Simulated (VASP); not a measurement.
Wanted: the native input for a VASP 6.6.1 run.

```
Task                   : single point
Functional             : PBE
Potentials or basis    : VASP PAW PBE potentials, release 64 (Sn_d, C)
Cutoff                 : 600 eV
k mesh                 : 4 × 4 × 4
Occupations            : gaussian, width 0.2 eV
Spin                   : no spin polarisation
Dipole correction      : no
Further INCAR settings : ALGO = Normal; EDIFF = 1e-06; NBANDS = 41
```

The structure of Sn3C5 lies in POSCAR:

```
Sn3C5
1.0
   -2.9522840732      2.9522840732      2.9522840732
    2.9522840732     -2.9522840732      2.9522840732
    2.9522840732      2.9522840732     -2.9522840732
Sn C
3 5
Direct
    0.0000000000      0.5000000000      0.5000000000
    0.5000000000      0.0000000000      0.5000000000
    0.5000000000      0.5000000000      0.0000000000
    0.5000000000      0.5000000000      0.5000000000
    0.0000000000      0.0000000000      0.5000000000
    0.0000000000      0.5000000000      0.0000000000
    0.5000000000      0.0000000000      0.0000000000
    0.0000000000      0.0000000000      0.0000000000
```

The cell was generated, and may not be a known phase.

The input as run:

INCAR

```
SYSTEM = Sn3C5
PREC = Accurate
ENCUT = 600
EDIFF = 1E-6
ISMEAR = 0
SIGMA = 0.2
LREAL = .False.
LASPH = .True.
NELM = 120
ALGO = Normal
ISIF = 2
LWAVE = .False.
LCHARG = .False.
GGA = PE
NBANDS = 41
GGA_COMPAT = .False.
```

KPOINTS

```
regular mesh
0
Gamma
  4 4 4
  0 0 0
```

Potentials or basis: VASP PAW PBE potentials, release 64 (Sn_d, C).

Command:

```sh
$ cat potpaw_PBE.64/Sn_d/POTCAR potpaw_PBE.64/C/POTCAR > POTCAR
$ mpirun -np 1 vasp_std > vasp.out
```

It gave:

```
Pressure               : -0.1 GPa
Band gap on the k mesh : zero (bands 31 and 32 overlap by 1.90 eV)
```

Caveat: the k points lie up to 0.38 Å⁻¹ apart, too coarse for converged energies and pressures of a metal; spin-orbit coupling is left out, which moves the levels of the heavy elements.

Wall time 48 s on 1 thread of Intel Xeon 8481C, on a shared host, peak memory 0.26 GiB.
